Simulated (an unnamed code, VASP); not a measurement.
## One calculation of Pb, two programs

```
Pb
1.0
     0.00000    3.34910    3.34910
     3.34910    0.00000    3.34910
     3.34910    3.34910    0.00000
Pb
1
Direct
  0.00000 0.00000 0.00000
```

Alike in both runs: task relaxation of cell and atoms; functional PBE; k mesh 6 × 6 × 6; occupations gaussian, width 0.1 eV; no spin polarisation.

|  | VASP | unnamed code |
| --- | --- | --- |
| version | VASP 6.6.1 | unnamed code |
| potentials or method | VASP PAW PBE potentials, release 64 (Pb_d), cutoff 500 eV | scalar-relativistic, plane waves, PAW |
| valence electrons in the cell | 14 | 14 |

VASP gave:

* gap on the k mesh at the Fermi level, each at its own relaxed structure (eV): none
* relaxed volume (Å³/atom): 32.65
* relaxed length of the cell vector where the two differ most (Å): 3.587

Task: Which values does the unnamed code return?

Result: gap on the k mesh at the Fermi level, each at its own relaxed structure (eV): none; relaxed volume (Å³/atom): 32.59; relaxed length of the cell vector where the two differ most (Å): 3.585.

A gap of «none» marks a metal or a gap that the smearing closes.

Spin-orbit coupling is off throughout. Noted on VASP's run: the volume moved by over 15 %.

Run times:

|  | VASP | unnamed code |
| --- | --- | --- |
| wall time | not given | 4.7 s |
| run on | 1 core | 2 threads |
| processor | Intel Xeon Platinum 8488C (Sapphire Rapids) | Arm Neoverse V1 |
| launch command | `mpirun -np 1 vasp_std > vasp.out` | `dft run input.yaml --threads 2 --pin off --max-ram 5120MiB --backend cpu --events-out ev --progress --plain --runs-dir out` |

Each time is that of a single run on a host shared with other jobs, which can slow it. The unnamed code's time covers its whole relaxation, of 7 steps. The unnamed code was a development build. These times show the scale of the cost.
